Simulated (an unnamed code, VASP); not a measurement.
## Two plane-wave programs on BaTiO3

```xyz
5
Lattice="4.0193 0.0000 0.0000 0.0000 4.0193 0.0000 0.0000 0.0000 3.8987" Properties=species:S:1:pos:R:3 pbc="T T T"
Ba    2.0096    2.0096    1.9493
Ti    0.0000    0.0000    0.0000
O     2.0096    0.0000    0.0000
O     0.0000    2.0096    0.0000
O     0.0000    0.0000    1.9493
```

Change from the starting cell: strain along c alone, the other axes held, atoms relaxed: -3.0 %.

Alike in both runs: task single point; functional PBE; k mesh 8 × 8 × 8; occupations gaussian, width 0.02 eV; no spin polarisation.

```csv
,VASP,unnamed code
version,VASP 6.6.1,unnamed code
potentials or method,"VASP PAW PBE potentials, release 64 (Ba_sv, Ti_sv, O)","scalar-relativistic, plane waves, PAW"
plane-wave cutoff (eV),520,420
valence electrons in the cell,40,40
```

The unnamed code gave:

* gap on the k mesh at the Fermi level (eV): 1.78
* least direct gap on the mesh (eV): 1.88
* pressure (GPa): 5.6
* traceless stress, the component that is largest in VASP (GPa): 4.38

Problem. What did VASP give for the same quantities?

Solution. gap on the k mesh at the Fermi level (eV): 1.71; least direct gap on the mesh (eV): 1.84; pressure (GPa): 7.5; traceless stress, the component that is largest in VASP (GPa): 4.52.

Spin-orbit coupling is off throughout.

How long it took:

- unnamed code: 6 s of wall time on 1 thread of an Arm Neoverse V2, started by `dft run input.yaml --threads 1 --pin off --max-ram 2560MiB --backend cpu --events-out ev --progress --plain --runs-dir out`.

Each time is that of a single run on a shared host, so it is rough. A run may also have computed things that aren't shown. The unnamed code was a development build. These times show the scale of the cost.
